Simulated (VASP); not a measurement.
Set up this calculation in VASP 6.6.1, as the native input.

* Task: single point
* Functional: PBEsol
* Potentials or basis: VASP PAW PBE potentials, release 64 (Ac, O)
* Cutoff: 520 eV
* k mesh: 8 × 8 × 6
* Occupations: gaussian, width 0.05 eV
* Spin: no spin polarisation
* Dipole correction: no
* Further INCAR settings: ALGO = Normal; EDIFF = 1e-06; NBANDS = 25

The structure of AcO lies in POSCAR:

```
AcO
1.0
    4.2934439915      0.0000000000      0.0000000000
    0.0000000000      4.2934439915      0.0000000000
    0.0000000000      0.0000000000      6.2766213159
Ac O
2 2
Direct
    0.5000000000      0.0000000000      0.1923486404
    0.0000000000      0.5000000000      0.8076513596
    0.0000000000      0.0000000000      0.0000000000
    0.5000000000      0.5000000000      0.0000000000
```

One way to write it, as run:

INCAR

```
SYSTEM = AcO
PREC = Accurate
ENCUT = 520
EDIFF = 1E-6
ISMEAR = 0
SIGMA = 0.05
LREAL = .False.
LASPH = .True.
NELM = 100
ALGO = Normal
ISIF = 2
LWAVE = .False.
LCHARG = .False.
GGA = PS
NBANDS = 25
```

KPOINTS

```
Automatic mesh
0
Gamma
  8 8 6
  0 0 0
```

Potentials or basis: VASP PAW PBE potentials, release 64 (Ac, O).

Command:

```bash
$ cat potpaw_PBE.64/Ac/POTCAR potpaw_PBE.64/O/POTCAR > POTCAR
$ mpirun -np 1 vasp_std > vasp.out
```

It gave:

- Pressure: -0.2 GPa
- Largest force: 0.010 eV/Å
- Band gap on the k mesh: zero (bands 17 and 18 overlap by 0.90 eV)

Caveat: the PAW data sets were made with another functional, which shifts forces and pressure a little; spin-orbit coupling is left out, which moves the levels of the heavy elements.

Run time: 76 s on 1 thread of Intel(R) Xeon(R) 6975P-C (Granite Rapids) (shared host), peak memory 0.33 GiB.
